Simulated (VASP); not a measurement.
Write the native input for VASP 6.6.1 that does the following.

```
Task                   : single point
Functional             : PBE
Potentials or basis    : VASP PAW PBE potentials, release 64 (Si, Ge_d)
Cutoff                 : 500 eV
k mesh                 : 4 × 4 × 4
Occupations            : gaussian, width 0.01 eV
Spin                   : no spin polarisation
Dipole correction      : no
Further INCAR settings : ALGO = Normal; EDIFF = 1e-06; NBANDS = 26
```

The structure of SiGe lies in POSCAR:

```
SiGe
1.0
    3.9252813520      0.0000000000      0.0000000000
    0.0000000000      3.9305886215      0.0000000000
    0.0000000000      0.0000000000      5.5368564576
Si Ge
2 2
Direct
    0.7500000000      0.0000000000      0.8799877308
    0.2500000000      0.0000000000      0.1200122692
    0.2500000000      0.5000000000      0.3693836835
    0.7500000000      0.5000000000      0.6306163165
```

The input as run:

INCAR

```
SYSTEM = SiGe
PREC = Accurate
ENCUT = 500
EDIFF = 1E-6
ISMEAR = 0
SIGMA = 0.01
LREAL = .False.
LASPH = .True.
NELM = 120
ALGO = Normal
ISIF = 2
LWAVE = .False.
LCHARG = .False.
GGA = PE
NBANDS = 26
GGA_COMPAT = .False.
```

KPOINTS

```
Automatic mesh
0
Gamma
  4 4 4
  0 0 0
```

Potentials or basis: VASP PAW PBE potentials, release 64 (Si, Ge_d).

Command:

```console
$ cat potpaw_PBE.64/Si/POTCAR potpaw_PBE.64/Ge_d/POTCAR > POTCAR
$ mpirun -np 1 vasp_std > vasp.out
```

It gave:

The pressure is 2.2 GPa, the largest force is 0.090 eV/Å and the band gap on the k mesh is 0.37 eV (least direct gap 0.58 eV).

Caveat: semilocal functionals underestimate gaps, and a narrow one can read as zero.

Run time: 47 s on 1 thread of AMD EPYC (Zen 3), on a shared host, peak memory 0.18 GiB.
